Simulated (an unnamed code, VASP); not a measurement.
## CaBr in VASP and in the unnamed code

```xyz
2
Lattice="3.9170 0.0000 0.0000 -1.9585 3.3922 0.0000 0.0000 0.0000 4.3410" Properties=species:S:1:pos:R:3 pbc="T T T"
Ca    0.0000   -0.1000    0.0000
Br    0.0000    2.2615    2.1705
```

Alike in both runs: task single point; functional PBE; k mesh 10 × 10 × 8; no spin polarisation.

```csv
,VASP,unnamed code
version,VASP 6.6.1,unnamed code
potentials or method,"VASP PAW PBE potentials, release 64 (Ca_sv, Br), cutoff 520 eV","plane waves, PAW"
occupations,"methfessel-paxton of order 1, width 0.1 eV",cold
valence electrons in the cell,17,17
```

|  | VASP | unnamed code | unnamed code less VASP |
| --- | --- | --- | --- |
| rms of the force components (eV/Å) | 0.050 | 0.049 | -0.0008 |

Atom by atom the forces differ by 0.001 eV/Å (rms over components).
